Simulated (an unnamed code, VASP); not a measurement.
# Ta4W in VASP and in the unnamed code

```xyz
5
Lattice="-1.6395 1.6395 8.2702 1.6395 -1.6395 8.2702 1.6395 1.6395 -8.2702" Properties=species:S:1:pos:R:3 pbc="T T T"
Ta    0.0000    0.0000    9.8612
Ta    0.0000    0.0000    3.3014
Ta    0.0000    0.0000   13.2390
Ta    0.0000    0.0000    6.6792
W     0.0000    0.0000    0.0000
```

Alike in both runs: task single point; functional PBE; k mesh 16 × 16 × 16; occupations gaussian, width 0.1 eV; no spin polarisation.

```csv
,VASP,unnamed code
version,VASP 6.6.1,unnamed code
potentials or method,"VASP PAW PBE potentials, release 64 (Ta_pv, W_sv)","scalar-relativistic, plane waves, PAW"
plane-wave cutoff (eV),520,420
valence electrons in the cell,58,66
```

|  | VASP | unnamed code | unnamed code less VASP |
| --- | --- | --- | --- |
| gap on the k mesh at the Fermi level (eV) | none | none | - |
| pressure (GPa) | 0.1 | 0.0 | -0.17 |
| rms of the force components (eV/Å) | 0.006 | 0.002 | -0.0041 |

Atom by atom the forces differ by 0.004 eV/Å (rms over components). A gap of «none» marks a metal or a gap that the smearing closes. VASP's potentials hold 58 valence electrons a cell and the unnamed code's 66, so a difference there can come from the potentials and not from the codes.

Spin-orbit coupling is off throughout.

Run times:

|  | VASP | unnamed code |
| --- | --- | --- |
| wall time | not given | 266 s |
| run on | 1 core | 1 thread |
| processor | Intel Xeon 6975P-C (Granite Rapids) | Arm Neoverse V2 |
| launch command | `mpirun -np 1 vasp_std > vasp.out` | `dft run input.yaml --threads 1 --pin off --max-ram 3072MiB --backend cpu --events-out ev --progress --plain --runs-dir out` |

Each time is that of a single run on a host shared with other jobs, which can slow it. A run may also have computed things that aren't shown. The unnamed code was a development build.
